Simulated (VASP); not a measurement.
# AlN (F-43m) in VASP: single point with LDA

Aim: the single point of AlN with LDA.

Everything below comes from runs of VASP 6.6.1. Logs are shortened: lines on timing, memory, paths and dates and some standing lists are left out, and cuts for length are marked.

## 1. The cell of the first run

Symmetry: F-43m, No. 216, cubic system. Conventional cell: a = 4.342 Å, b = 4.342 Å, c = 4.342 Å, α = 90.00°, β = 90.00°, γ = 90.00°. Within 2.5 Å of Al (site symmetry -43m) lie 4 N at 1.88 Å. Within 2.5 Å of N (site symmetry -43m) lie 4 Al at 1.88 Å.

## 2. Single point, LDA

Input file INCAR:

```
SYSTEM = AlN
PREC     = Accurate       ! precision mode
ENCUT    = 600            ! plane-wave cutoff, eV
EDIFF    = 1E-6           ! SCF threshold, eV
ISMEAR   = 0              ! smearing method
SIGMA    = 0.02           ! smearing width, eV
LREAL    = .FALSE.        ! projectors in reciprocal space
LASPH    = .TRUE.         ! aspherical terms in the spheres
NELM     = 120            ! most SCF steps
ALGO     = Normal         ! electronic algorithm
ISIF     = 2              ! what is computed and relaxed
LWAVE    = .FALSE.        ! write WAVECAR
LCHARG   = .FALSE.        ! write CHGCAR
NBANDS   = 11             ! bands
GGA_COMPAT= .FALSE.
```

Input file KPOINTS:

```
Automatic mesh
0
G
  8 8 8
  0 0 0
```

Input file POSCAR:

```
AlN
1.0
    0.0000000000      2.1710428702      2.1710428702
    2.1710428702      0.0000000000      2.1710428702
    2.1710428702      2.1710428702      0.0000000000
Al N
1 1
Direct
    0.0000000000      0.0000000000      0.0000000000
    0.2500000000      0.2500000000      0.2500000000
```

Potentials or basis: VASP PAW LDA potentials, release 64 (Al, N).

The run is started by

```sh
$ cat potpaw_LDA.64/Al/POTCAR potpaw_LDA.64/N/POTCAR > POTCAR
$ mpirun -np 1 vasp_std > vasp.out
```

OUTCAR:

```text
SYSTEM = AlN
   PREC = Accurate
   ENCUT = 600
   EDIFF = 1E-6
   ISMEAR = 0
   LREAL = .FALSE.
   LASPH = .TRUE.
   NELM = 120
   ISIF = 2

 ion  position               nearest neighbor table
   1  0.000  0.000  0.000-   2 1.88   2 1.88   2 1.88   2 1.88
   2  0.250  0.250  0.250-   1 1.88   1 1.88   1 1.88   1 1.88

  LATTYP: Found a face centered cubic cell.
 ALAT       =     4.3420857404

  Lattice vectors:

 A1 = (   0.0000000000,   2.1710428702,   2.1710428702)
 A2 = (   2.1710428702,   0.0000000000,   2.1710428702)
 A3 = (   2.1710428702,   2.1710428702,   0.0000000000)

Analysis of symmetry for initial positions (statically):
=====================================================================
 Subroutine PRICEL returns:
 Original cell was already a primitive cell.

 Routine SETGRP: Setting up the symmetry group for a
 face centered cubic supercell.

 Subroutine GETGRP returns: Found 24 space group operations
 (whereof 24 operations were pure point group operations)
 out of a pool of 48 trial point group operations.

The static configuration has the point symmetry T_d .

Analysis of symmetry for dynamics (positions and initial velocities):
=====================================================================
 Subroutine PRICEL returns:
 Original cell was already a primitive cell.

 Routine SETGRP: Setting up the symmetry group for a
 face centered cubic supercell.

 Subroutine GETGRP returns: Found 24 space group operations
 (whereof 24 operations were pure point group operations)
 out of a pool of 48 trial point group operations.

The dynamic configuration has the point symmetry T_d .

 Subroutine INISYM returns: Found 24 space group operations
 (whereof 24 operations are pure point group operations),
 and found     1 'primitive' translations

----------------------------------------------------------------------------------------

                                     Primitive cell

  volume of cell :      20.4661

  direct lattice vectors                    reciprocal lattice vectors
     0.000000000  2.171042870  2.171042870    -0.230304066  0.230304066  0.230304066
     2.171042870  0.000000000  2.171042870     0.230304066 -0.230304066  0.230304066
     2.171042870  2.171042870  0.000000000     0.230304066  0.230304066 -0.230304066

  length of vectors
     3.070318272  3.070318272  3.070318272     0.398898343  0.398898343  0.398898343

  position of ions in fractional coordinates (direct lattice)
     0.000000000  0.000000000  0.000000000
     0.250000000  0.250000000  0.250000000

  ion indices of the primitive-cell ions
   primitive index   ion index
                 1           1
                 2           2

----------------------------------------------------------------------------------------

 KPOINTS: Automatic mesh

Automatic generation of k-mesh.
 Grid dimensions read from file:
 generate k-points for:    8    8    8

 Generating k-lattice:

  Cartesian coordinates                     Fractional coordinates (reciprocal lattice)
    -0.028788008  0.028788008  0.028788008     0.125000000  0.000000000  0.000000000
     0.028788008 -0.028788008  0.028788008     0.000000000  0.125000000  0.000000000
     0.028788008  0.028788008 -0.028788008     0.000000000  0.000000000  0.125000000

  Length of vectors
     0.049862293  0.049862293  0.049862293

  Shift w.r.t. Gamma in fractional coordinates (k-lattice)
     0.000000000  0.000000000  0.000000000

 Subroutine IBZKPT returns following result:
 ===========================================

 Found     29 irreducible k-points:

 Following reciprocal coordinates:
            Coordinates               Weight
  0.000000  0.000000  0.000000      1.000000
  0.125000  0.000000  0.000000      8.000000
  0.250000  0.000000  0.000000      8.000000
  0.375000  0.000000  0.000000      8.000000
  0.500000  0.000000  0.000000      4.000000
  0.125000  0.125000  0.000000      6.000000
[... 16 lines left out ...]
  0.500000  0.250000  0.125000     48.000000
 -0.375000  0.250000  0.125000     24.000000
 [... further k-points ...]
   k-points           NKPTS =     29   k-points in BZ     NKDIM =     29   number of bands    NBANDS=     11
   number of dos      NEDOS =    301   number of ions     NIONS =      2
   total plane-waves  NPLWV =  21952
   dimension x,y,z NGX =    28 NGY =   28 NGZ =   28
   dimension x,y,z NGXF=    56 NGYF=   56 NGZF=   56
   ions per type =               1   1
   NGX,Y,Z   is equivalent  to a cutoff of  15.16, 15.16, 15.16 a.u.
   NGXF,Y,Z  is equivalent  to a cutoff of  30.32, 30.32, 30.32 a.u.
 SYSTEM =  AlN
   PREC   = accura    normal or accurate (medium, high low for compatibility)
   ISTART =      0    job   : 0-new  1-cont  2-samecut
   ICHARG =      2    charge: 1-file 2-atom 10-const
   ISPIN  =      1    spin polarized calculation?
   LNONCOLLINEAR =      F non collinear calculations
   LSORBIT =      F    spin-orbit coupling
   LASPH  =      T    aspherical Exc in radial PAW
   ENCUT  =  600.0 eV  44.10 Ry    6.64 a.u.   6.13  6.13  6.13*2*pi/ulx,y,z
   NELM   =    120;   NELMIN=  2; NELMDL= -5     # of ELM steps
   EDIFF  = 0.1E-05   stopping-criterion for ELM
   LREAL  =      F    real-space projection
   EDIFFG = 0.1E-04   stopping-criterion for IOM
   NSW    =      0    number of steps for IOM
   IBRION =     -1    ionic relax: 0-MD 1-quasi-New 2-CG
   NFREE  =      0    steps in history (QN), initial steepest desc. (CG)
   ISIF   =      2    stress and relaxation
   ISYM   =      2    0-nonsym 1-usesym 2-fastsym
   POTIM  = 0.5000    time-step for ionic-motion
   TEBEG  =    0.0;   TEEND  =   0.0 temperature during run
   PSTRESS=    0.0 pullay stress
   NELECT =       8.0000    total number of electrons
   NUPDOWN=      -1.0000    fix difference up-down
   EMIN   =  10.00;   EMAX   =-10.00  energy-range for DOS
   EFERMI =   0.00;   METHOD = LEGACY
   ISMEAR =     0;   SIGMA  =   0.02  broadening in eV -4-tet -1-fermi 0-gaus
   EFERMI_NEDOS =   21; number of points for ismear=-14 and -15
   IALGO  =     38    algorithm
   IMIX   =      4    mixing-type and parameters
     AMIX     =   0.40;   BMIX     =  1.00
     AMIX_MAG =   1.60;   BMIX_MAG =  1.00
  volume/ion in A,a.u.               =      10.23        69.06
  Fermi-wavevector in a.u.,A,eV,Ry     =   1.196997  2.261997 19.494455  1.432802
  Thomas-Fermi vector in A             =   2.332923
   LORBIT       =      0    0 simple, 1 ext, 2 COOP (PROOUT), +10 PAW based schemes
   GGA     = CA    functional components
   LHFCALC =     F    Hartree Fock is set to
   AEXX    =    0.0000 exact exchange contribution
   IVDW    =     0    specifies the selected vdW correction
   LEPSILON=     F    determine dielectric tensor
   LRPA    =     F    only Hartree local field effects (RPA)
 non-spin polarized calculation
 Gauss-broadening in eV      SIGMA  =   0.02
  energy-cutoff  :      600.00
  volume of cell :       20.47
 maximum number of plane-waves:       701
 NGX is ok and might be reduce to    28

 number of electron       8.0000000 magnetization

 Free energy of the ion-electron system (eV)
  ---------------------------------------------------
  ext. energy  EPLUGINS =         0.00000000
  ---------------------------------------------------
  free energy    TOTEN  =       -16.37589935 eV

  energy without entropy =      -16.37589935  energy(sigma->0) =      -16.37589935

 E-fermi :   6.0233     XC(G=0): -11.3442

 val. band max:        5.8780774320   @ k =   0.0000   0.0000   0.0000
 cond. band min:       9.1088253265   @ k =   0.5000   0.5000   0.0000
 fundamental gap:      3.2307478945
 Fermi energy:         6.0232976990

 k-point     1 :       0.0000    0.0000    0.0000
  band No.  band energies     occupation
      1      -9.0503      2.00000
      2       5.8781      2.00000
      3       5.8781      2.00000
      4       5.8781      2.00000
      5      10.2727      0.00000
      6      18.3874      0.00000
      7      18.3874      0.00000
      8      18.3874      0.00000
      9      23.5432      0.00000
     10      23.5432      0.00000
     11      24.9625      0.00000

 k-point     2 :       0.1250    0.0000    0.0000
  band No.  band energies     occupation
      1      -8.8132      2.00000
      2       4.7019      2.00000
      3       5.7982      2.00000
      4       5.7982      2.00000
      5      11.1845      0.00000
      6      17.8243      0.00000
      7      18.5614      0.00000
      8      18.5614      0.00000
      9      21.9917      0.00000
     10      21.9917      0.00000
     11      23.9019      0.00000

 k-point     3 :       0.2500    0.0000    0.0000
  band No.  band energies     occupation
      1      -8.1592      2.00000
      2       2.5876      2.00000
      3       5.6184      2.00000
      4       5.6184      2.00000
      5      12.4570      0.00000
      6      16.8333      0.00000
      7      18.1471      0.00000
      8      18.1471      0.00000
      9      22.1196      0.00000
     10      22.1196      0.00000
     11      23.1131      0.00000

 k-point     4 :       0.3750    0.0000    0.0000
  band No.  band energies     occupation
      1      -7.3206      2.00000
      2       0.7067      2.00000
      3       5.4547      2.00000
      4       5.4547      2.00000
      5      13.1308      0.00000
      6      16.0681      0.00000
      7      17.2941      0.00000
      8      17.2941      0.00000
      9      23.4096      0.00000
     10      24.1572      0.00000
     11      24.1572      0.00000
[... 239 lines left out ...]
 k-point    22 :       0.3750    0.2500    0.1250
  band No.  band energies     occupation
      1      -7.6305      2.00000
      2       2.2845      2.00000
      3       4.3640      2.00000
      4       5.2647      2.00000
      5      12.7248      0.00000
      6      16.4134      0.00000
      7      16.6869      0.00000
      8      19.1201      0.00000
      9      20.4933      0.00000
     10      24.9706      0.00000
     11      27.5501      0.00000

 k-point    23 :       0.5000    0.2500    0.1250
  band No.  band energies     occupation
      1      -6.9030      2.00000
      2       1.1750      2.00000
      3       3.7626      2.00000
      4       4.9270      2.00000
      5      12.8966      0.00000
      6      15.5332      0.00000
      7      17.4091      0.00000
      8      18.7258      0.00000
      9      21.8869      0.00000
     10      25.4991      0.00000
     11      27.6957      0.00000

 k-point    24 :      -0.3750    0.2500    0.1250
  band No.  band energies     occupation
      1      -6.5354      2.00000
      2       0.6208      2.00000
      3       3.6095      2.00000
      4       4.7345      2.00000
      5      12.9292      0.00000
      6      15.1584      0.00000
      7      18.0432      0.00000
      8      18.5356      0.00000
      9      23.0352      0.00000
     10      24.6291      0.00000
     11      27.9454      0.00000

 [... further k-points ...]

------------------------ aborting loop because EDIFF is reached ----------------------------------------

  FORCE on cell =-STRESS in cart. coord.  units (eV):
  Direction    XX          YY          ZZ          XY          YZ          ZX
  --------------------------------------------------------------------------------------
  -------------------------------------------------------------------------------------
  Total        0.0730318      0.0730318      0.0730318      0.0000000     -0.0000000      0.0000000
  in kB        5.7172558      5.7172558      5.7172558      0.0000000     -0.0000000      0.0000000
  external PRESSURE =       5.7172558 kB  Pullay stress =       0.0000000 kB

 VOLUME and BASIS-vectors are now :
 -----------------------------------------------------------------------------
  energy-cutoff  :      600.00
  volume of cell :       20.47
      direct lattice vectors                 reciprocal lattice vectors
     0.000000000  2.171042870  2.171042870    -0.230304066  0.230304066  0.230304066
     2.171042870  0.000000000  2.171042870     0.230304066 -0.230304066  0.230304066
     2.171042870  2.171042870  0.000000000     0.230304066  0.230304066 -0.230304066

 POSITION                                       TOTAL-FORCE (eV/Angst)
 -----------------------------------------------------------------------------------
      0.00000      0.00000      0.00000        -0.000000     -0.000000     -0.000000
      1.08552      1.08552      1.08552         0.000000      0.000000      0.000000
 -----------------------------------------------------------------------------------
    total drift:                               -0.000000     -0.000000     -0.000000

  FREE ENERGIE OF THE ION-ELECTRON SYSTEM (eV)
  ---------------------------------------------------
  free  energy   TOTEN  =       -16.3758993519 eV

  energy  without entropy=      -16.3758993519  energy(sigma->0) =      -16.37589935
```

It took 8.3 s on 1 thread of Intel Xeon (Emerald Rapids), shared host; peak memory 0.13 GiB.

What came out:

| Item | Value |
| --- | --- |
| Free energy | -16.3759 eV |
| Pressure | 0.6 GPa |
| Band gap on the k mesh | 3.23 eV (least direct gap 4.39 eV) |
